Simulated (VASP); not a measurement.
# Zn2C in VASP: notebook

The runs below take Zn2C through single point, with PBE.

All numbers are computed with VASP 6.6.1; they aren't measurements. Logs are shortened: lines on timing, memory, paths and dates and some standing lists are left out, and cuts for length are marked.

**1. The cell of the first run**

Symmetry: R-3m, No. 166, trigonal system. Conventional cell: a = 3.677 Å, b = 3.677 Å, c = 8.865 Å, α = 90.00°, β = 90.00°, γ = 120.00°. C (site symmetry -3m) has 8 Zn at 2.22 to 2.25 Å within 2.9 Å. Zn (site symmetry 3m) has 4 C at 2.22 to 2.25 Å and 6 Zn at 2.59 Å within 2.9 Å.

**2. Single point, PBE (epitaxial 111 strain +0.9%)**

Input file INCAR:

```
SYSTEM = Zn2C
PREC     = Accurate       ! precision mode
ENCUT    = 600            ! plane-wave cutoff, eV
EDIFF    = 1E-6           ! SCF threshold, eV
ISMEAR   = -1             ! smearing method
SIGMA    = 0.02           ! smearing width, eV
LREAL    = .FALSE.        ! projectors in reciprocal space
LASPH    = .TRUE.         ! aspherical terms in the spheres
NELM     = 120            ! most SCF steps
ALGO     = Normal         ! electronic algorithm
ISIF     = 2              ! what is computed and relaxed
LWAVE    = .FALSE.        ! write WAVECAR
LCHARG   = .FALSE.        ! write CHGCAR
GGA      = PE             ! functional
NBANDS   = 21             ! bands
GGA_COMPAT= .FALSE.
```

Input file KPOINTS:

```
regular mesh
0
G
  8 8 8
  0 0 0
```

Input file POSCAR:

```
Zn2C
1.0
   -0.0271827396      2.5726788543      2.5726788543
    2.5726788543     -0.0271827396      2.5726788543
    2.5726788543      2.5726788543     -0.0271827396
C Zn
1 2
Direct
    0.0000000000      0.0000000000      0.0000000000
    0.2500000000      0.2500000000      0.2500000000
    0.7500000000      0.7500000000      0.7500000000
```

Potentials or basis: VASP PAW PBE potentials, release 64 (C, Zn).

Launch:

```
$ cat potpaw_PBE.64/C/POTCAR potpaw_PBE.64/Zn/POTCAR > POTCAR
$ mpirun -np 1 vasp_std > vasp.out
```

OUTCAR:

```text
SYSTEM = Zn2C
   PREC = Accurate
   ENCUT = 600
   EDIFF = 1E-6
   ISMEAR = -1
   LREAL = .FALSE.
   LASPH = .TRUE.
   NELM = 120
   ISIF = 2
   GGA = PE

 ion  position               nearest neighbor table
   1  0.000  0.000  0.000-   2 2.22   3 2.22   3 2.25   3 2.25   2 2.25   2 2.25   3 2.25   2 2.25

   2  0.250  0.250  0.250-   1 2.22   1 2.25   1 2.25   1 2.25   3 2.59   3 2.59   3 2.59   3 2.59
                             3 2.59   3 2.59
   3  0.750  0.750  0.750-   1 2.22   1 2.25   1 2.25   1 2.25   2 2.59   2 2.59   2 2.59   2 2.59
                             2 2.59   2 2.59

  LATTYP: Found a trigonal (rhomboedric) cell.
 ALAT       =     3.6384188703
 COS(alpha) =     0.4894067536

  Lattice vectors:

 A1 = (  -0.0271827396,   2.5726788543,   2.5726788543)
 A2 = (   2.5726788543,  -0.0271827396,   2.5726788543)
 A3 = (   2.5726788543,   2.5726788543,  -0.0271827396)

Analysis of symmetry for initial positions (statically):
=====================================================================
 Subroutine PRICEL returns:
 Original cell was already a primitive cell.

 Routine SETGRP: Setting up the symmetry group for a
 trigonal (rhombohedral) supercell.

 Subroutine GETGRP returns: Found 12 space group operations
 (whereof 12 operations were pure point group operations)
 out of a pool of 12 trial point group operations.

The static configuration has the point symmetry D_3d.

Analysis of symmetry for dynamics (positions and initial velocities):
=====================================================================
 Subroutine PRICEL returns:
 Original cell was already a primitive cell.

 Routine SETGRP: Setting up the symmetry group for a
 trigonal (rhombohedral) supercell.

 Subroutine GETGRP returns: Found 12 space group operations
 (whereof 12 operations were pure point group operations)
 out of a pool of 12 trial point group operations.

The dynamic configuration has the point symmetry D_3d.

 Subroutine INISYM returns: Found 12 space group operations
 (whereof 12 operations are pure point group operations),
 and found     1 'primitive' translations

----------------------------------------------------------------------------------------

                                     Primitive cell

  volume of cell :      34.5952

  direct lattice vectors                    reciprocal lattice vectors
    -0.027182740  2.572678854  2.572678854    -0.191296525  0.193339335  0.193339335
     2.572678854 -0.027182740  2.572678854     0.193339335 -0.191296525  0.193339335
     2.572678854  2.572678854 -0.027182740     0.193339335  0.193339335 -0.191296525

  length of vectors
     3.638418870  3.638418870  3.638418870     0.333698303  0.333698303  0.333698303

  position of ions in fractional coordinates (direct lattice)
     0.000000000  0.000000000  0.000000000
     0.250000000  0.250000000  0.250000000
     0.750000000  0.750000000  0.750000000

  ion indices of the primitive-cell ions
   primitive index   ion index
                 1           1
                 2           2
                 3           3

----------------------------------------------------------------------------------------

 KPOINTS: regular mesh

Automatic generation of k-mesh.
 Grid dimensions read from file:
 generate k-points for:    8    8    8

 Generating k-lattice:

  Cartesian coordinates                     Fractional coordinates (reciprocal lattice)
    -0.023912066  0.024167417  0.024167417     0.125000000 -0.000000000 -0.000000000
     0.024167417 -0.023912066  0.024167417    -0.000000000  0.125000000 -0.000000000
     0.024167417  0.024167417 -0.023912066    -0.000000000 -0.000000000  0.125000000

  Length of vectors
     0.041712288  0.041712288  0.041712288

  Shift w.r.t. Gamma in fractional coordinates (k-lattice)
     0.000000000  0.000000000  0.000000000

 Subroutine IBZKPT returns following result:
 ===========================================

 Found     65 irreducible k-points:

 Following reciprocal coordinates:
            Coordinates               Weight
  0.000000  0.000000  0.000000      1.000000
  0.125000 -0.000000 -0.000000      6.000000
  0.250000 -0.000000 -0.000000      6.000000
  0.375000 -0.000000 -0.000000      6.000000
  0.500000 -0.000000 -0.000000      3.000000
  0.125000  0.125000 -0.000000      6.000000
[... 16 lines left out ...]
  0.250000  0.125000  0.125000      6.000000
  0.375000  0.125000  0.125000      6.000000
 [... further k-points ...]
   k-points           NKPTS =     65   k-points in BZ     NKDIM =     65   number of bands    NBANDS=     21
   number of dos      NEDOS =    301   number of ions     NIONS =      3
   total plane-waves  NPLWV =  27000
   dimension x,y,z NGX =    30 NGY =   30 NGZ =   30
   dimension x,y,z NGXF=    60 NGYF=   60 NGZF=   60
   ions per type =               1   2
   NGX,Y,Z   is equivalent  to a cutoff of  13.71, 13.71, 13.71 a.u.
   NGXF,Y,Z  is equivalent  to a cutoff of  27.42, 27.42, 27.42 a.u.
 SYSTEM =  Zn2C
   PREC   = accura    normal or accurate (medium, high low for compatibility)
   ISTART =      0    job   : 0-new  1-cont  2-samecut
   ICHARG =      2    charge: 1-file 2-atom 10-const
   ISPIN  =      1    spin polarized calculation?
   LNONCOLLINEAR =      F non collinear calculations
   LSORBIT =      F    spin-orbit coupling
   LASPH  =      T    aspherical Exc in radial PAW
   ENCUT  =  600.0 eV  44.10 Ry    6.64 a.u.   7.27  7.27  7.27*2*pi/ulx,y,z
   NELM   =    120;   NELMIN=  2; NELMDL= -5     # of ELM steps
   EDIFF  = 0.1E-05   stopping-criterion for ELM
   LREAL  =      F    real-space projection
   EDIFFG = 0.1E-04   stopping-criterion for IOM
   NSW    =      0    number of steps for IOM
   IBRION =     -1    ionic relax: 0-MD 1-quasi-New 2-CG
   NFREE  =      0    steps in history (QN), initial steepest desc. (CG)
   ISIF   =      2    stress and relaxation
   ISYM   =      2    0-nonsym 1-usesym 2-fastsym
   POTIM  = 0.5000    time-step for ionic-motion
   TEBEG  =    0.0;   TEEND  =   0.0 temperature during run
   PSTRESS=    0.0 pullay stress
   NELECT =      28.0000    total number of electrons
   NUPDOWN=      -1.0000    fix difference up-down
   EMIN   =  10.00;   EMAX   =-10.00  energy-range for DOS
   EFERMI =   0.00;   METHOD = LEGACY
   ISMEAR =    -1;   SIGMA  =   0.02  broadening in eV -4-tet -1-fermi 0-gaus
   EFERMI_NEDOS =   21; number of points for ismear=-14 and -15
   IALGO  =     38    algorithm
   IMIX   =      4    mixing-type and parameters
     AMIX     =   0.40;   BMIX     =  1.00
     AMIX_MAG =   1.60;   BMIX_MAG =  1.00
  volume/ion in A,a.u.               =      11.53        77.82
  Fermi-wavevector in a.u.,A,eV,Ry     =   1.525653  2.883065 31.669135  2.327616
  Thomas-Fermi vector in A             =   2.633793
   LORBIT       =      0    0 simple, 1 ext, 2 COOP (PROOUT), +10 PAW based schemes
   GGA     = PE    functional components
   LHFCALC =     F    Hartree Fock is set to
   AEXX    =    0.0000 exact exchange contribution
   IVDW    =     0    specifies the selected vdW correction
   LEPSILON=     F    determine dielectric tensor
   LRPA    =     F    only Hartree local field effects (RPA)
 non-spin polarized calculation
  energy-cutoff  :      600.00
  volume of cell :       34.60
 maximum number of plane-waves:      1175
 NGX is ok and might be reduce to    30

 number of electron      28.0000016 magnetization

 Free energy of the ion-electron system (eV)
  ---------------------------------------------------
  ext. energy  EPLUGINS =         0.00000000
  ---------------------------------------------------
  free energy    TOTEN  =        -9.25639546 eV

  energy without entropy =       -9.25626391  energy(sigma->0) =       -9.25632969

 E-fermi :   4.6175     XC(G=0): -12.0235

 val. band max:        4.5899125350   @ k =   0.0000   0.0000   0.0000
 cond. band min:       4.6253260999   @ k =   0.0000   0.0000   0.0000
 fundamental gap:      0.0354135649
 Fermi energy:         4.6174789573

 k-point     1 :       0.0000    0.0000    0.0000
  band No.  band energies     occupation
      1      -9.4009      2.00000
      2      -4.0849      2.00000
      3      -4.0849      2.00000
      4      -4.0724      2.00000
      5      -3.8810      2.00000
      6      -3.8810      2.00000
[... 13 lines left out ...]
     20      15.6105      0.00000
     21      15.6107      0.00000

 k-point     2 :       0.1250   -0.0000   -0.0000
  band No.  band energies     occupation
      1      -9.2003      2.00000
      2      -4.0942      2.00000
      3      -4.0357      2.00000
      4      -4.0266      2.00000
      5      -3.8230      2.00000
      6      -3.8204      2.00000
[... 13 lines left out ...]
     20      14.6701      0.00000
     21      14.8016      0.00000

 k-point     3 :       0.2500   -0.0000   -0.0000
  band No.  band energies     occupation
      1      -8.6457      2.00000
      2      -4.0914      2.00000
      3      -3.8999      2.00000
      4      -3.8938      2.00000
      5      -3.6560      2.00000
      6      -3.6487      2.00000
[... 13 lines left out ...]
     20      14.1654      0.00000
     21      14.3765      0.00000

 k-point     4 :       0.3750   -0.0000   -0.0000
  band No.  band energies     occupation
      1      -7.9359      2.00000
      2      -3.9897      2.00000
      3      -3.7110      2.00000
      4      -3.7068      2.00000
      5      -3.4137      2.00000
      6      -3.4036      2.00000
[... 13 lines left out ...]
     20      15.1396      0.00000
     21      15.4507      0.00000

 k-point     5 :       0.5000   -0.0000   -0.0000
  band No.  band energies     occupation
      1      -7.5635      2.00000
      2      -3.8388      2.00000
      3      -3.5895      2.00000
      4      -3.5870      2.00000
      5      -3.2122      2.00000
      6      -3.1992      2.00000
[... 13 lines left out ...]
     20      16.1935      0.00000
     21      16.5423      0.00000
[... 382 lines left out ...]
     20      19.0671      0.00000
     21      19.8847      0.00000

 k-point    22 :       0.1250    0.1250    0.1250
  band No.  band energies     occupation
      1      -9.1937      2.00000
      2      -4.0851      2.00000
      3      -4.0358      2.00000
      4      -4.0358      2.00000
      5      -3.8219      2.00000
      6      -3.8219      2.00000
[... 13 lines left out ...]
     20      14.6457      0.00000
     21      14.6457      0.00000

 k-point    23 :       0.2500    0.1250    0.1250
  band No.  band energies     occupation
      1      -8.8706      2.00000
      2      -4.1425      2.00000
      3      -3.9907      2.00000
      4      -3.8561      2.00000
      5      -3.7798      2.00000
      6      -3.6931      2.00000
[... 13 lines left out ...]
     20      14.4413      0.00000
     21      15.5637      0.00000

 k-point    24 :       0.3750    0.1250    0.1250
  band No.  band energies     occupation
      1      -8.2520      2.00000
      2      -4.1232      2.00000
      3      -3.8401      2.00000
      4      -3.6870      2.00000
      5      -3.5936      2.00000
      6      -3.4849      2.00000
[... 13 lines left out ...]
     20      14.9545      0.00000
     21      16.0223      0.00000

 [... further k-points ...]
[... 5 lines left out ...]
  --------------------------------------------------------------------------------------
  -------------------------------------------------------------------------------------
  Total        0.7352929      0.7352929      0.7352929      0.1403590      0.1403590      0.1403590
  in kB       34.0529978     34.0529978     34.0529978      6.5003268      6.5003268      6.5003268
  external PRESSURE =      34.0529978 kB  Pullay stress =       0.0000000 kB

 VOLUME and BASIS-vectors are now :
 -----------------------------------------------------------------------------
  energy-cutoff  :      600.00
  volume of cell :       34.60
      direct lattice vectors                 reciprocal lattice vectors
    -0.027182740  2.572678854  2.572678854    -0.191296525  0.193339335  0.193339335
     2.572678854 -0.027182740  2.572678854     0.193339335 -0.191296525  0.193339335
     2.572678854  2.572678854 -0.027182740     0.193339335  0.193339335 -0.191296525

 POSITION                                       TOTAL-FORCE (eV/Angst)
 -----------------------------------------------------------------------------------
      0.00000      0.00000      0.00000         0.000000      0.000000     -0.000000
      1.27954      1.27954      1.27954         0.004413      0.004413      0.004413
      3.83863      3.83863      3.83863        -0.004413     -0.004413     -0.004413
 -----------------------------------------------------------------------------------
    total drift:                               -0.000000      0.000000      0.000000

  FREE ENERGIE OF THE ION-ELECTRON SYSTEM (eV)
  ---------------------------------------------------
  free  energy   TOTEN  =        -9.2563954636 eV

  energy  without entropy=       -9.2562639095  energy(sigma->0) =       -9.25632969
```

It took 94 s on 1 thread of Intel Xeon 8481C, shared host; peak memory 0.2 GiB.

Results:

| Quantity | Value |
| --- | --- |
| Free energy | -9.2564 eV |
| Pressure | 3.4 GPa |
| Largest force | 0.008 eV/Å |
| Band gap on the k mesh | 0.04 eV |

Forces in eV/Å, atoms in the order of the input:
```
C    0.000  0.000  0.000
Zn   0.004  0.004  0.004
Zn  -0.004 -0.004 -0.004
```

Stress tensor (GPa, compression positive):
```
3.41 0.65 0.65
0.65 3.41 0.65
0.65 0.65 3.41
```

Caveat: the cell differs from its parent crystal (epitaxial 111 strain +0.9%); the cell stands under pressure; the structure was generated, so it needn't be the stable form of Zn2C.

**3. Single point, PBE (strain -3.9%)**

Input file INCAR:

```
SYSTEM = Zn2C
PREC = Accurate ; ENCUT = 600
EDIFF = 1E-6 ; ISMEAR = -1
SIGMA = 0.02 ; LREAL = .FALSE.
LASPH = .TRUE. ; NELM = 120
ALGO = Normal ; ISIF = 2
LWAVE = .FALSE. ; LCHARG = .FALSE.
GGA = PE ; NBANDS = 21
GGA_COMPAT = .FALSE.
```

KPOINTS is that of step 2.

Input file POSCAR:

```
Zn2C
1.0
    0.0000000000      2.4768934253      2.4768934253
    2.4768934253      0.0000000000      2.4768934253
    2.4768934253      2.4768934253      0.0000000000
C Zn
1 2
Direct
    0.0000000000      0.0000000000      0.0000000000
    0.2500000000      0.2500000000      0.2500000000
    0.7500000000      0.7500000000      0.7500000000
```

Potentials or basis: VASP PAW PBE potentials, release 64 (C, Zn).

Launch:

```
$ cat potpaw_PBE.64/C/POTCAR potpaw_PBE.64/Zn/POTCAR > POTCAR
$ mpirun -np 1 vasp_std > vasp.out
```

Wall time 22 s (1 thread of Intel Xeon 8481C, shared host); peak memory 0.16 GiB.

The run converged. Its results:

```yaml
Free_energy: -8.8712 eV
Pressure: 28.9 GPa
Band_gap_on_the_k_mesh: 0.40 eV
```

Levels at points of the mesh, in eV from the valence-band top:
```
           k point  band 10  band 11  band 12  band 13  band 14  band 15  band 16  band 17  band 18  band 19
(0.00, 0.00, 0.00)    -7.02    -7.02     0.00     0.00     0.00     0.40     4.35     4.35     4.35    11.27
(0.50, 0.00, 0.00)    -8.00    -7.71    -7.32    -1.28    -1.28     1.45     5.37     5.37     6.17    10.09
(0.50, 0.50, 0.00)    -7.41    -7.05    -5.48    -4.34    -4.34     1.00     2.08     8.34     9.84     9.84
```

Caveat: the cell differs from its parent crystal (strain -3.9%); the cell stands under pressure; the structure was generated, so it needn't be the stable form of Zn2C.
